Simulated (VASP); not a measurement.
# Si (P6/mmm) in VASP: a series of runs, part 2 of 2

VASP 6.6.1.

**4. Single point, r2SCAN (strain +0.050 along x and y, +0.050 along z)**

The input, POSCAR:

```
Si
1.0
    2.7515699556      0.0000000000      0.0000000000
   -1.3757849778      2.3829294819      0.0000000000
    0.0000000000      0.0000000000      2.5896721095
Si
1
Direct
    0.0000000000      0.0000000000      0.0000000000
```

The input, INCAR.step1:

```
SYSTEM = Si
PREC = Accurate
ENCUT = 520
ISMEAR = 0
SIGMA = 0.15
LREAL = .False.
LASPH = .True.
NELM = 60
NBANDS = 8
GGA = PE
ALGO = Normal
EDIFF = 1E-4
LWAVE = .True.
LCHARG = .False.
```

The input, INCAR.step2:

```
SYSTEM = Si
PREC = Accurate
ENCUT = 520
EDIFF = 1E-6
ISMEAR = 0
SIGMA = 0.15
LREAL = .False.
LASPH = .True.
NELM = 60
ALGO = Normal
ISIF = 2
LWAVE = .False.
LCHARG = .False.
METAGGA = R2SCAN
LMIXTAU = .True.
NBANDS = 8
ISTART = 1
```

The input, KPOINTS:

```
regular mesh
0
Gamma
  24 24 20
  0 0 0
```

Potentials or basis: VASP PAW PBE potentials, release 64 (Si).

Command:

```sh
$ cat potpaw_PBE.64/Si/POTCAR > POTCAR
$ cp INCAR.step1 INCAR
$ mpirun -np 1 vasp_std > vasp.out
$ cp INCAR.step2 INCAR
$ mpirun -np 1 vasp_std > vasp.out
```

OUTCAR:

```text
SYSTEM = Si
   PREC = Accurate
   ENCUT = 520
   EDIFF = 1E-6
   ISMEAR = 0
   LREAL = .False.
   LASPH = .True.
   NELM = 60
   ISIF = 2
   METAGGA = R2SCAN
   ISTART = 1

 ion  position               nearest neighbor table
   1  0.000  0.000  0.000-

  LATTYP: Found a hexagonal cell.
 ALAT       =     2.7515699556
 C/A-ratio  =     0.9411616464

  Lattice vectors:

 A1 = (   2.7515699556,   0.0000000000,   0.0000000000)
 A2 = (  -1.3757849778,   2.3829294819,   0.0000000000)
 A3 = (   0.0000000000,   0.0000000000,   2.5896721095)

Analysis of symmetry for initial positions (statically):
=====================================================================
 Subroutine PRICEL returns:
 Original cell was already a primitive cell.

 Routine SETGRP: Setting up the symmetry group for a
 hexagonal supercell.

 Subroutine GETGRP returns: Found 24 space group operations
 (whereof 24 operations were pure point group operations)
 out of a pool of 24 trial point group operations.

The static configuration has the point symmetry D_6h.

Analysis of symmetry for dynamics (positions and initial velocities):
[... 161 lines left out ...]
 fundamental gap:      0.0073361235
 Fermi energy:         7.9218110125

 k-point     1 :       0.0000    0.0000    0.0000
  band No.  band energies     occupation
      1      -5.7109      2.00000
      2      15.3348      0.00000
      3      15.6698      0.00000
      4      17.3982      0.00000
      5      17.3982      0.00000
      6      20.3498      0.00000
      7      20.3498      0.00000
      8      25.7672      0.00000
[... 243 lines left out ...]
 k-point    24 :       0.4583    0.0417    0.0000
  band No.  band energies     occupation
      1       0.1158      2.00000
      2       1.8654      2.00000
      3      11.9468      0.00000
      4      15.4976      0.00000
      5      19.6273      0.00000
      6      23.1228      0.00000
      7      24.2934      0.00000
      8      27.0864      0.00000

 [... further k-points ...]

------------------------ aborting loop because EDIFF is reached ----------------------------------------

  FORCE on cell =-STRESS in cart. coord.  units (eV):
  Direction    XX          YY          ZZ          XY          YZ          ZX
  --------------------------------------------------------------------------------------
  -------------------------------------------------------------------------------------
  Total       -1.0637180     -1.0637180     -1.2722062     -0.0000000      0.0000000      0.0000000
  in kB     -100.3692216   -100.3692216   -120.0415373     -0.0000000      0.0000000      0.0000000
  external PRESSURE =    -106.9266601 kB  Pullay stress =       0.0000000 kB

 VOLUME and BASIS-vectors are now :
 -----------------------------------------------------------------------------
  energy-cutoff  :      520.00
  volume of cell :       16.98
      direct lattice vectors                 reciprocal lattice vectors
     2.751569956  0.000000000  0.000000000     0.363428885  0.209825764  0.000000000
    -1.375784978  2.382929482  0.000000000     0.000000000  0.419651529  0.000000000
     0.000000000  0.000000000  2.589672109     0.000000000  0.000000000  0.386149272

 POSITION                                       TOTAL-FORCE (eV/Angst)
 -----------------------------------------------------------------------------------
      0.00000      0.00000      0.00000        -0.000000      0.000000      0.000000
 -----------------------------------------------------------------------------------
    total drift:                               -0.000000      0.000000      0.000000

  FREE ENERGIE OF THE ION-ELECTRON SYSTEM (eV)
  ---------------------------------------------------
  free  energy   TOTEN  =        -8.2509906550 eV

  energy  without entropy=       -8.2465061998  energy(sigma->0) =       -8.24874843
```

OUTCAR.step1:

```text
SYSTEM = Si
   PREC = Accurate
   ENCUT = 520
   ISMEAR = 0
   LREAL = .False.
   LASPH = .True.
   NELM = 60
[... 481 lines left out ...]
 -----------------------------------------------------------------------------------
      0.00000      0.00000      0.00000         0.000000      0.000000      0.000000
 -----------------------------------------------------------------------------------
    total drift:                                0.000000     -0.000000      0.000000

  FREE ENERGIE OF THE ION-ELECTRON SYSTEM (eV)
  ---------------------------------------------------
  free  energy   TOTEN  =        -5.0558562228 eV

  energy  without entropy=       -5.0514288260  energy(sigma->0) =       -5.05364252
```

Run time: 73 s. Hardware: 1 thread of Intel Xeon 6975P-C (Granite Rapids), shared host; peak memory 0.18 GiB.

What came out:

| Property | Result |
| --- | --- |
| Free energy | -8.2510 eV |
| Pressure | -10.7 GPa |
| Band gap on the k mesh | zero (band 2 reaches 15.37 eV, above the bottom of band 3 at 3.79 eV) |

Caveat: the cell differs from its parent crystal (strain +0.050 along x and y, +0.050 along z); the PAW data sets were made with another functional, which shifts forces and pressure a little.

**5. Single point, r2SCAN (strain -0.025 along x and y, +0.050 along z)**

The input, POSCAR:

```
Si
1.0
    2.5550292445      0.0000000000      0.0000000000
   -1.2775146223      2.2127202332      0.0000000000
    0.0000000000      0.0000000000      2.5896721095
Si
1
Direct
    0.0000000000      0.0000000000      0.0000000000
```

The input, INCAR.step1:

```
PREC     = Accurate       # precision mode
ENCUT    = 520            # plane-wave cutoff, eV
ISMEAR   = 0              # smearing method
SIGMA    = 0.15           # smearing width, eV
LREAL    = F              # projectors in reciprocal space
LASPH    = T              # aspherical terms in the spheres
NELM     = 60             # most SCF steps
NBANDS   = 8              # bands
GGA      = PE             # functional
ALGO     = Normal         # electronic algorithm
EDIFF    = 1E-4           # SCF threshold, eV
LWAVE    = T              # write WAVECAR
LCHARG   = F              # write CHGCAR
```

The input, INCAR.step2:

```
PREC     = Accurate       # precision mode
ENCUT    = 520            # plane-wave cutoff, eV
EDIFF    = 1E-6           # SCF threshold, eV
ISMEAR   = 0              # smearing method
SIGMA    = 0.15           # smearing width, eV
LREAL    = F              # projectors in reciprocal space
LASPH    = T              # aspherical terms in the spheres
NELM     = 60             # most SCF steps
ALGO     = Normal         # electronic algorithm
ISIF     = 2              # what is computed and relaxed
LWAVE    = F              # write WAVECAR
LCHARG   = F              # write CHGCAR
METAGGA  = R2SCAN         # meta-GGA
LMIXTAU  = T            
NBANDS   = 8              # bands
ISTART   = 1
```

The input, KPOINTS:

```
Automatic mesh
0
Gamma
  24 24 20
```

Command:

```sh
$ cat potpaw_PBE.64/Si/POTCAR > POTCAR
$ cp INCAR.step1 INCAR
$ mpirun -np 1 vasp_std > vasp.out
$ cp INCAR.step2 INCAR
$ mpirun -np 1 vasp_std > vasp.out
```

Run time: 2.3 min. Hardware: 1 thread of Intel Xeon Platinum 8375C at 2.90GHz (Ice Lake), shared host; peak memory 0.17 GiB.

The run converged. Its results:

| Item | Value |
| --- | --- |
| Free energy | -8.2839 eV |
| Pressure | 2.3 GPa |
| Band gap on the k mesh | zero (band 2 reaches 16.17 eV, above the bottom of band 3 at 5.02 eV) |

Stress tensor (GPa, compression positive):
```
 8.27  0.00  0.00
 0.00  8.27  0.00
 0.00  0.00 -9.53
```

Levels at points of the mesh, in eV from the Fermi level:
```
           k point  band 1  band 2  band 3  band 4  band 5  band 6  band 7
(0.00, 0.00, 0.00)  -14.97    6.14    7.01   12.66   12.66   13.86   13.86
(0.50, 0.00, 0.00)   -7.42   -7.16    6.53    7.46   11.99   14.01   18.02
(0.00, 0.00, 0.50)  -10.75   -7.66   15.85   15.85   16.03   16.03   18.91
(0.50, 0.00, 0.50)   -3.95   -2.34   -1.74    1.78    9.69   13.23   14.16
```

Caveat: the cell differs from its parent crystal (strain -0.025 along x and y, +0.050 along z); the PAW data sets were made with another functional, which shifts forces and pressure a little.

**6. Single point, r2SCAN (strain +0.025 along x and y, -0.050 along z)**

The input, POSCAR:

```
Si
1.0
    2.6860563853      0.0000000000      0.0000000000
   -1.3430281927      2.3261930656      0.0000000000
    0.0000000000      0.0000000000      2.3430366705
Si
1
Direct
    0.0000000000      0.0000000000      0.0000000000
```

The input, INCAR.step1:

```
SYSTEM = Si
  PREC = Accurate
  ENCUT = 520
  ISMEAR = 0
  SIGMA = 0.15
  LREAL = .FALSE.
  LASPH = .TRUE.
  NELM = 100
  NBANDS = 8
  GGA = PE
  ALGO = Normal
  EDIFF = 1E-4
  LWAVE = .TRUE.
  LCHARG = .FALSE.
```

The input, INCAR.step2:

```
SYSTEM = Si
  PREC = Accurate
  ENCUT = 520
  EDIFF = 1E-6
  ISMEAR = 0
  SIGMA = 0.15
  LREAL = .FALSE.
  LASPH = .TRUE.
  NELM = 100
  ALGO = Normal
  ISIF = 2
  LWAVE = .FALSE.
  LCHARG = .FALSE.
  METAGGA = R2SCAN
  LMIXTAU = .TRUE.
  NBANDS = 8
  ISTART = 1
```

The input, KPOINTS:

```
Automatic mesh
0
G
  24 24 20
  0 0 0
```

Potentials or basis: VASP PAW PBE potentials, release 64 (Si).

Command:

```sh
$ cat potpaw_PBE.64/Si/POTCAR > POTCAR
$ cp INCAR.step1 INCAR
$ mpirun -np 1 vasp_std > vasp.out
$ cp INCAR.step2 INCAR
$ mpirun -np 1 vasp_std > vasp.out
```

It took 2.9 min on 1 thread of Intel Xeon Platinum 8375C at 2.90GHz (Ice Lake), shared host; peak memory 0.17 GiB.

Results (log left out):

```
Free energy            : -8.2850 eV
Pressure               : 4.5 GPa
Band gap on the k mesh : zero (band 2 reaches 18.13 eV, above the bottom of band 3 at 4.68 eV)
```

Stress tensor (GPa, compression positive):
```
-1.73  0.00  0.00
 0.00 -1.73  0.00
 0.00  0.00 16.98
```

Levels at points of the mesh, in eV from the Fermi level:
| k point | band 1 | band 2 | band 3 | band 4 | band 5 |
| --- | --- | --- | --- | --- | --- |
| (0.00, 0.00, 0.00) | -14.97 | 8.36 | 9.51 | 9.51 | 11.07 |
| (0.50, 0.00, 0.00) | -8.65 | -7.35 | 4.45 | 6.19 | 15.84 |
| (0.00, 0.00, 0.50) | -8.73 | -7.54 | 14.45 | 14.45 | 15.87 |
| (0.50, 0.00, 0.50) | -2.86 | -2.42 | -1.27 | 1.73 | 9.35 |

Caveat: the cell differs from its parent crystal (strain +0.025 along x and y, -0.050 along z); the PAW data sets were made with another functional, which shifts forces and pressure a little.

**7. The runs side by side**

| cell | gap on the mesh (eV) | pressure (GPa) |
| --- | --- | --- |
| a = 2.686, b = 2.686, c = 2.590 Å, angles 90.0, 90.0, 120.0°, 1 atom | none | -7.7 |
| a = 2.752, b = 2.752, c = 2.528 Å, angles 90.0, 90.0, 120.0°, 1 atom | none | -9.0 |
| a = 2.752, b = 2.752, c = 2.590 Å, angles 90.0, 90.0, 120.0°, 1 atom | none | -10.7 |
| a = 2.555, b = 2.555, c = 2.590 Å, angles 90.0, 90.0, 120.0°, 1 atom | none | 2.3 |
| a = 2.686, b = 2.686, c = 2.343 Å, angles 90.0, 90.0, 120.0°, 1 atom | none | 4.5 |

Alike in all rows: task single point; level r2SCAN; potentials or basis VASP PAW PBE potentials, release 64 (Si); no spin polarisation; k mesh 24 × 24 × 20; cutoff (eV) 520; smearing gaussian 0.15 eV.

Caveats: the PAW data sets were made with another functional, which shifts forces and pressure a little.

Absolute energies hang on the potentials; compare differences alone.
